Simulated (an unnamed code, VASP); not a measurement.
**Two plane-wave programs on CaO**

File INCAR:

```
SYSTEM = CaO
PREC     = Accurate       ! precision mode
ENCUT    = 600            ! plane-wave cutoff, eV
EDIFF    = 1E-6           ! SCF threshold, eV
ISMEAR   = 0              ! smearing method
SIGMA    = 0.02           ! smearing width, eV
LREAL    = .False.        ! projectors in reciprocal space
LASPH    = .True.         ! aspherical terms in the spheres
NELM     = 120            ! most SCF steps
ALGO     = Normal         ! electronic algorithm
ISIF     = 2              ! what is computed and relaxed
LWAVE    = .False.        ! write WAVECAR
LCHARG   = .False.        ! write CHGCAR
GGA      = CA             ! functional
NBANDS   = 15             ! bands
GGA_COMPAT= .False.
```

Contents of KPOINTS:

```
regular mesh
0
Gamma
  8 8 8
  0 0 0
```

POSCAR

```
CaO
1.0
    0.0000000000      2.2808837452      2.2808837452
    2.2808837452      0.0000000000      2.2808837452
    2.2808837452      2.2808837452      0.0000000000
Ca O
1 1
Direct
    0.0000000000      0.0000000000      0.0000000000
    0.5000000000      0.5000000000      0.5000000000
```

Input for the unnamed code:

```yaml
crystal:
  lattice:
    - [0.0, 2.2808837452, 2.2808837452]
    - [2.2808837452, 0.0, 2.2808837452]
    - [2.2808837452, 2.2808837452, 0.0]
  atoms:
    - { symbol: Ca, position: [0.0, 0.0, 0.0] }
    - { symbol: O, position: [0.5, 0.5, 0.5] }
basis:
  ecutwfc: 420
kpoints:
  mp_grid: { grid: [8, 8, 8] }
hamiltonian:
  xc: lda
  pseudopotentials: { kind: paw, paw: { folder: soft_1 } }
scf:
  occupations: { method: gaussian, width: 0.02 }
output:
  forces: true
  stress: true
  eigenvalues: true
```

Alike in both runs: task single point; functional LDA; k mesh 8 × 8 × 8; occupations gaussian, width 0.02 eV; no spin polarisation.

|  | VASP | unnamed code |
| --- | --- | --- |
| version | VASP 6.6.1 | unnamed code |
| potentials or method | VASP PAW LDA potentials, release 64 (Ca_sv, O), cutoff 600 eV | scalar-relativistic, plane waves, PAW |
| valence electrons in the cell | 16 | 16 |

VASP gave:

| Item | Value |
| --- | --- |
| gap on the k mesh at the Fermi level (eV) | 3.32 |
| least direct gap on the mesh (eV) | 3.63 |
| pressure (GPa) | 16.3 |

**Question.** Estimate the unnamed code's values.

**Answer.** gap on the k mesh at the Fermi level (eV): 3.35; least direct gap on the mesh (eV): 3.67; pressure (GPa): 14.9.

LDA's correlation is that of Perdew and Zunger in VASP and of Perdew and Wang (1992) in the unnamed code.

How long it took:

|  | unnamed code | VASP |
| --- | --- | --- |
| wall time | 0.39 s | not given |
| run on | 4 threads | 1 core |
| processor | Arm Neoverse V1 | Intel Xeon 8259CL |
| launch command | `dft run input.yaml --threads 4 --pin off --max-ram 10240MiB --backend cpu --events-out ev --progress --plain --runs-dir out` | `mpirun -np 1 vasp_std > vasp.out` |

Each run was timed once on a shared host, so it is rough. A time includes anything else that the run computed. The unnamed code was a development build.
